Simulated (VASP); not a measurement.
Set up this calculation in VASP 6.6.1, as the native input.

```yaml
Task: single point
Functional: PBE
Potentials_or_basis: VASP PAW PBE potentials, release 64 (Nd, S)
Cutoff: 520 eV
k_mesh: 4 × 4 × 4
Occupations: gaussian, width 0.1 eV
Spin: no spin polarisation
Dipole_correction: no
Further_INCAR_settings: ALGO = Normal; EDIFF = 1e-07; NBANDS = 31
```

The structure of NdS5 lies in POSCAR:

```
NdS5
1.0
    0.0000000000      4.0970519400      4.0970519400
    4.0970519400      0.0000000000      4.0970519400
    4.0970519400      4.0970519400      0.0000000000
Nd S
1 5
Direct
    0.0000000000      0.0000000000      0.0000000000
    0.2500000000      0.2500000000      0.2500000000
    0.6237722100      0.1286833600      0.6237722100
    0.6237722100      0.6237722100      0.1286833600
    0.6237722100      0.6237722100      0.6237722100
    0.1286833600      0.6237722100      0.6237722100
```

One way to write it, as run:

INCAR

```
SYSTEM = NdS5
PREC = Accurate
ENCUT = 520
EDIFF = 1E-7
ISMEAR = 0
SIGMA = 0.1
LREAL = .FALSE.
LASPH = .TRUE.
NELM = 60
ALGO = Normal
ISIF = 2
LWAVE = .FALSE.
LCHARG = .FALSE.
GGA = PE
NBANDS = 31
```

KPOINTS

```
regular mesh
0
G
  4 4 4
  0 0 0
```

Potentials or basis: VASP PAW PBE potentials, release 64 (Nd, S).

Run with:

```bash
$ cat potpaw_PBE.64/Nd/POTCAR potpaw_PBE.64/S/POTCAR > POTCAR
$ mpirun -np 1 vasp_std > vasp.out
```

It gave:

```
Pressure               : -12.3 GPa
Largest force          : 0.126 eV/Å
Band gap on the k mesh : zero (band 22 reaches 4.30 eV, above the bottom of band 23 at 4.21 eV)
```

Caveat: spin-orbit coupling is left out, which moves the levels of the heavy elements; the run has no spin polarisation; without U or exact exchange the f levels are misplaced, which can close gaps and shift moments and volumes.

Wall time 2.3 min on 1 thread of Intel(R) Xeon(R) Platinum 8559C (Emerald Rapids), on a shared host, peak memory 0.32 GiB.
